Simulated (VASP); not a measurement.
Cs2BeSe2:

```xyz
5
Lattice="6.5362 0.0000 0.0000 -3.2681 5.6605 0.0000 0.0000 0.0000 5.3919" Properties=species:S:1:pos:R:3 pbc="T T T"
Cs    0.0000    3.7737    0.0000
Cs    3.2681    1.8868    0.0000
Be    0.0000    0.0000    2.6959
Se    0.0000    3.7737    2.6959
Se    3.2681    1.8868    2.6959
```

The cell was generated, and may not be a known phase.

```yaml
Program: VASP 6.6.1
Task: relaxation of cell and atoms
Functional: PBE
Potentials_or_basis: VASP PAW PBE potentials, release 64 (Cs_sv, Be, Se)
Cutoff: 600 eV
k_mesh: 3 × 3 × 4
Occupations: gaussian, width 0.1 eV
Spin: no spin polarisation
```

At the start: pressure 8.0 GPa; volume 39.90 Å³/atom.

Problem. Where does the relaxation end?

Solution. Over 13 steps the energy falls by 572.5 meV/atom and the volume is 38.84 Å³/atom (-2.7 %); space group P6/mmm (No. 191, to 0.1 Å) before and after.

Step by step:
| step | energy change (eV) | largest force (eV/Å) | pressure (GPa) | volume (Å³) |
| --- | --- | --- | --- | --- |
| 1 | 0.0000 | 0.0000 | 7.96 | 199.49 |
| 2 | -2.4846 | 0.0000 | -1.37 | 257.63 |
| 3 | -2.4984 | 0.0000 | -0.40 | 246.16 |
| 4 | -2.5192 | 0.0000 | -0.91 | 251.49 |
| 5 | -2.5192 | 0.0000 | -0.82 | 250.43 |
| 6 | -2.6021 | 0.0000 | -0.94 | 241.54 |
| 7 | -2.7868 | 0.0000 | -1.08 | 215.55 |
| 8 | -2.3001 | 0.0000 | 3.09 | 167.02 |
| 9 | -2.8199 | 0.0000 | -0.98 | 208.42 |
| 10 | -2.8317 | 0.0000 | -0.68 | 199.33 |
| 11 | -2.8099 | 0.0000 | 1.35 | 180.97 |
| 12 | -2.8520 | 0.0000 | 0.06 | 191.51 |
| 13 | -2.8625 | 0.0000 | 0.06 | 194.19 |

Final structure:
```yaml
crystal:
  lattice:
    - [5.79655, 0.00000, 0.00000]
    - [-2.89828, 5.01996, 0.00000]
    - [0.00000, 0.00000, 6.67343]
  atoms:
    - { symbol: Cs, position: [0.33333, 0.66667, 0.00000] }
    - { symbol: Cs, position: [0.66667, 0.33333, 0.00000] }
    - { symbol: Be, position: [0.00000, 0.00000, 0.50000] }
    - { symbol: Se, position: [0.33333, 0.66667, 0.50000] }
    - { symbol: Se, position: [0.66667, 0.33333, 0.50000] }
```

Caveat: the k points lie up to 0.42 Å⁻¹ apart in the final cell, too coarse for converged energies and pressures of a metal; a cell axis changed by over 15 % at a fixed basis, so the end point is rough.

Time and hardware: a run of the PBE cell relaxation behind this (5 atoms in its input) took 9.9 min on one MPI rank of Intel Xeon Platinum 8259CL (Skylake/Cascade Lake). Launch command: `mpirun -np 1 vasp_std > vasp.out`. The host was shared with other jobs.
